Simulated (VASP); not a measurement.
# CdTe in VASP: a series of runs, part 2 of 2

VASP 6.6.1.

## (3) Single point, PBE+D3(BJ) (layers slid over each other, then relaxed in part)

Input file INCAR:

```
SYSTEM = CdTe
PREC = Accurate
ENCUT = 400
EDIFF = 1E-6
ISMEAR = 0
SIGMA = 0.05
LREAL = .FALSE.
LASPH = .TRUE.
NELM = 120
ALGO = Normal
ISIF = 2
LWAVE = .FALSE.
LCHARG = .FALSE.
LDIPOL = .TRUE.
IDIPOL = 3
DIPOL = 0.5 0.5 0.358
GGA = PE
IVDW = 12
NBANDS = 26
GGA_COMPAT = .FALSE.
NELMDL = -8
```

Input file KPOINTS:

```
regular mesh
0
G
  6 6 1
  0 0 0
```

Input file POSCAR:

```
CdTe
1.0
    4.6795477151      0.0000000000      0.0000000000
   -2.3397738575      4.0526071995      0.0000000000
    0.0000000000      0.0000000000     18.5598975705
Cd Te
2 2
Direct
    0.3333333333      0.6666666666      0.2794693813
    0.6666666667      0.8333333333      0.4357664358
    0.6666666667      0.3333333334      0.2424582346
    0.3333333333      1.1666666666      0.4727754621
```

Potentials or basis: VASP PAW PBE potentials, release 64 (Cd, Te).

The run is started by

```bash
cat potpaw_PBE.64/Cd/POTCAR potpaw_PBE.64/Te/POTCAR > POTCAR
mpirun -np 1 vasp_std > vasp.out
```

OUTCAR:

```text
SYSTEM = CdTe
   PREC = Accurate
   ENCUT = 400
   EDIFF = 1E-6
   ISMEAR = 0
   LREAL = .FALSE.
   LASPH = .TRUE.
   NELM = 120
   ISIF = 2
   GGA = PE
   IVDW = 12
   NELMDL = -8
 IVDW          = 12

 ion  position               nearest neighbor table
   1  0.333  0.667  0.279-   3 2.79   3 2.79   3 2.79   2 3.20
   2  0.667  0.833  0.436-   4 2.79   4 2.79   4 2.79   1 3.20
   3  0.667  0.333  0.242-   1 2.79   1 2.79   1 2.79
   4  0.333  0.167  0.473-   2 2.79   2 2.79   2 2.79

  LATTYP: Found a hexagonal cell.
 ALAT       =     4.6795477151
 C/A-ratio  =     3.9661733784

  Lattice vectors:

 A1 = (   4.6795477151,   0.0000000000,   0.0000000000)
 A2 = (  -2.3397738575,   4.0526071995,   0.0000000000)
 A3 = (   0.0000000000,   0.0000000000,  18.5598975705)

Analysis of symmetry for initial positions (statically):
=====================================================================
 Subroutine PRICEL returns:
 Original cell was already a primitive cell.

 Routine SETGRP: Setting up the symmetry group for a
 hexagonal supercell.

 Subroutine GETGRP returns: Found  4 space group operations
 (whereof  2 operations were pure point group operations)
 out of a pool of 24 trial point group operations.

The static configuration has the point symmetry C_1h.
 The point group associated with its full space group is C_2h.

Analysis of symmetry for dynamics (positions and initial velocities):
=====================================================================
 Subroutine PRICEL returns:
 Original cell was already a primitive cell.

 Routine SETGRP: Setting up the symmetry group for a
 hexagonal supercell.

 Subroutine GETGRP returns: Found  4 space group operations
 (whereof  2 operations were pure point group operations)
 out of a pool of 24 trial point group operations.

The dynamic configuration has the point symmetry C_1h.
 The point group associated with its full space group is C_2h.

 Subroutine INISYM returns: Found  4 space group operations
 (whereof  2 operations are pure point group operations),
 and found     1 'primitive' translations

----------------------------------------------------------------------------------------

                                     Primitive cell

  volume of cell :     351.9767

  direct lattice vectors                    reciprocal lattice vectors
     4.679547715  0.000000000  0.000000000     0.213695866  0.123377366  0.000000000
    -2.339773857  4.052607199  0.000000000     0.000000000  0.246754731  0.000000000
     0.000000000  0.000000000 18.559897570     0.000000000  0.000000000  0.053879608

  length of vectors
     4.679547715  4.679547715 18.559897570     0.246754731  0.246754731  0.053879608

  position of ions in fractional coordinates (direct lattice)
     0.333333333  0.666666667  0.279469381
     0.666666667  0.833333333  0.435766436
     0.666666667  0.333333333  0.242458235
     0.333333333  0.166666667  0.472775462

  ion indices of the primitive-cell ions
   primitive index   ion index
                 1           1
                 2           2
                 3           3
                 4           4

----------------------------------------------------------------------------------------
[... 37 lines left out ...]
 -0.166667  0.500000  0.000000      4.000000
  0.500000  0.333333  0.000000      4.000000
  0.333333  0.333333  0.000000      2.000000
   k-points           NKPTS =     13   k-points in BZ     NKDIM =     13   number of bands    NBANDS=     26
   number of dos      NEDOS =    301   number of ions     NIONS =      4
   total plane-waves  NPLWV = 129024
   dimension x,y,z NGX =    32 NGY =   32 NGZ =  126
   dimension x,y,z NGXF=    64 NGYF=   64 NGZF=  252
   ions per type =               2   2
   NGX,Y,Z   is equivalent  to a cutoff of  11.37, 11.37, 11.29 a.u.
   NGXF,Y,Z  is equivalent  to a cutoff of  22.74, 22.74, 22.57 a.u.
 SYSTEM =  CdTe
   PREC   = accura    normal or accurate (medium, high low for compatibility)
   ISTART =      0    job   : 0-new  1-cont  2-samecut
   ICHARG =      2    charge: 1-file 2-atom 10-const
   ISPIN  =      1    spin polarized calculation?
   LNONCOLLINEAR =      F non collinear calculations
   LSORBIT =      F    spin-orbit coupling
   LASPH  =      T    aspherical Exc in radial PAW
   ENCUT  =  400.0 eV  29.40 Ry    5.42 a.u.   7.63  7.63 30.27*2*pi/ulx,y,z
   NELM   =    120;   NELMIN=  2; NELMDL= -8     # of ELM steps
   EDIFF  = 0.1E-05   stopping-criterion for ELM
   LREAL  =      F    real-space projection
   EDIFFG = 0.1E-04   stopping-criterion for IOM
   NSW    =      0    number of steps for IOM
   IBRION =     -1    ionic relax: 0-MD 1-quasi-New 2-CG
   NFREE  =      0    steps in history (QN), initial steepest desc. (CG)
   ISIF   =      2    stress and relaxation
   ISYM   =      2    0-nonsym 1-usesym 2-fastsym
   POTIM  = 0.5000    time-step for ionic-motion
   TEBEG  =    0.0;   TEEND  =   0.0 temperature during run
   PSTRESS=    0.0 pullay stress
   NELECT =      36.0000    total number of electrons
   NUPDOWN=      -1.0000    fix difference up-down
   EMIN   =  10.00;   EMAX   =-10.00  energy-range for DOS
   EFERMI =   0.00;   METHOD = LEGACY
   ISMEAR =     0;   SIGMA  =   0.05  broadening in eV -4-tet -1-fermi 0-gaus
   EFERMI_NEDOS =   21; number of points for ismear=-14 and -15
   IALGO  =     38    algorithm
   IMIX   =      4    mixing-type and parameters
     AMIX     =   0.40;   BMIX     =  1.00
     AMIX_MAG =   1.60;   BMIX_MAG =  1.00
  volume/ion in A,a.u.               =      87.99       593.81
  Fermi-wavevector in a.u.,A,eV,Ry     =   0.765604  1.446782  7.975053  0.586150
  Thomas-Fermi vector in A             =   1.865761
   LORBIT       =      0    0 simple, 1 ext, 2 COOP (PROOUT), +10 PAW based schemes
   GGA     = PE    functional components
   LHFCALC =     F    Hartree Fock is set to
   AEXX    =    0.0000 exact exchange contribution
   IVDW    =    12    specifies the selected vdW correction
   LEPSILON=     F    determine dielectric tensor
   LRPA    =     F    only Hartree local field effects (RPA)
 non-spin polarized calculation
 Gauss-broadening in eV      SIGMA  =   0.05
  energy-cutoff  :      400.00
  volume of cell :      351.98
 maximum number of plane-waves:      6421
 NGX is ok and might be reduce to    32
   NGX = 15   NGY = 15   NGZ = 61

 dipolmoment           0.000000      0.000000     -0.000010 electrons x Angstroem

 number of electron      36.0000007 magnetization

 dipolmoment           0.000000      0.000000      0.000278 electrons x Angstroem

 Free energy of the ion-electron system (eV)
  ---------------------------------------------------
  ext. energy  EPLUGINS =         0.00000000
  ---------------------------------------------------
  free energy    TOTEN  =        -8.60788551 eV

  energy without entropy =       -8.60788551  energy(sigma->0) =       -8.60788551

 E-fermi :  -2.4722     XC(G=0):  -3.9639

 val. band max:       -2.6979865122   @ k =   0.0000   0.0000   0.0000
 cond. band min:      -1.6820382881   @ k =   0.0000   0.0000   0.0000
 fundamental gap:      1.0159482241
 Fermi energy:        -2.4721670863

 k-point     1 :       0.0000    0.0000    0.0000
  band No.  band energies     occupation
      1     -13.1694      2.00000
      2     -13.0348      2.00000
      3     -10.8692      2.00000
      4     -10.8208      2.00000
      5     -10.8197      2.00000
      6     -10.7812      2.00000
[... 366 lines left out ...]
     25       4.1055      0.00000
     26       4.4664      0.00000

------------------------ aborting loop because EDIFF is reached ----------------------------------------

 vacuum level on the upper side and lower side of the slab       (xc-potential included)        -0.009        -0.011

 Edisp (eV)   -0.94156

 E8    (eV) :    -0.4417

  FORCE on cell =-STRESS in cart. coord.  units (eV):
  Direction    XX          YY          ZZ          XY          YZ          ZX
  --------------------------------------------------------------------------------------
  -------------------------------------------------------------------------------------
  Total      -1.20702    -1.39485    -0.24219     0.16266    -0.15262    -0.26434
  in kB      -5.49430    -6.34928    -1.10243     0.74044    -0.69470    -1.20327
  external pressure =       -4.32 kB  Pullay stress =        0.00 kB

 VOLUME and BASIS-vectors are now :
 -----------------------------------------------------------------------------
  energy-cutoff  :      400.00
  volume of cell :      351.98
      direct lattice vectors                 reciprocal lattice vectors
     4.679547715  0.000000000  0.000000000     0.213695866  0.123377366  0.000000000
    -2.339773857  4.052607199  0.000000000     0.000000000  0.246754731  0.000000000
     0.000000000  0.000000000 18.559897570     0.000000000  0.000000000  0.053879608

 POSITION                                       TOTAL-FORCE (eV/Angst)
 -----------------------------------------------------------------------------------
      0.00000      2.70174      5.18692        -0.120285     -0.069447      0.005341
      1.16989      3.37717      8.08778         0.120285      0.069447     -0.005341
      2.33977      1.35087      4.50000         0.143778      0.083010     -0.011746
      1.16989      0.67543      8.77466        -0.143778     -0.083010      0.011746
 -----------------------------------------------------------------------------------
    total drift:                                0.000059      0.000035      0.026551

  FREE ENERGIE OF THE ION-ELECTRON SYSTEM (eV)
  ---------------------------------------------------
  free  energy   TOTEN  =        -9.5494451297 eV

  energy  without entropy=       -9.5494451297  energy(sigma->0) =       -9.54944513

 vacuum level on the upper side and lower side of the slab         2.994         2.992
```

OSZICAR:

```text
N       E                     dE             d eps       ncg     rms          rms(c)
DAV:   1     0.223659716147E+03    0.22366E+03   -0.11569E+04   676   0.852E+02
DAV:   2     0.655227443189E+01   -0.21711E+03   -0.20949E+03   800   0.225E+02
DAV:   3    -0.899701933338E+01   -0.15549E+02   -0.15471E+02   766   0.668E+01
[... 14 lines left out ...]
DAV:  18    -0.860785138864E+01   -0.38311E-04   -0.66712E-06   682   0.828E-03    0.621E-03
DAV:  19    -0.860787992004E+01   -0.28531E-04   -0.73234E-06   592   0.599E-03    0.153E-03
DAV:  20    -0.860788336368E+01   -0.34436E-05   -0.61026E-07   638   0.332E-03    0.122E-03
DAV:  21    -0.860788489025E+01   -0.15266E-05   -0.33714E-07   604   0.355E-03    0.645E-04
DAV:  22    -0.860788550850E+01   -0.61825E-06   -0.10222E-07   616   0.106E-03
   1 F= -.95494451E+01 E0= -.95494451E+01  d E =-.108530E-11
```

stdout:

```text
POSCAR found type information on POSCAR CdTe
 POSCAR found :  2 types and       4 ions
 scaLAPACK will be used
 LDA part: xc-table for (Slater+PW92), standard interpolation
 POSCAR, INCAR and KPOINTS ok, starting setup
 FFT: planning ... GRIDC
 FFT: planning ... GRID_SOFT
 FFT: planning ... GRID
 WAVECAR not read
 entering main loop
```

Wall time 3.5 min (1 thread of Intel Xeon (Emerald Rapids), shared host); peak memory 0.38 GiB.

Results:

```
Free energy                : -9.5494 eV
Largest force              : 0.166 eV/Å
Band gap on the k mesh     : 1.02 eV
Dispersion energy per atom : -0.235 eV
```

Forces on the atoms (eV/Å):
```
Cd  -0.120 -0.069  0.005
Cd   0.120  0.069 -0.005
Te   0.144  0.083 -0.012
Te  -0.144 -0.083  0.012
```

Caveat: the cell differs from its parent crystal (layers slid over each other, then relaxed in part); spin-orbit coupling is left out, which moves the levels of the heavy elements.
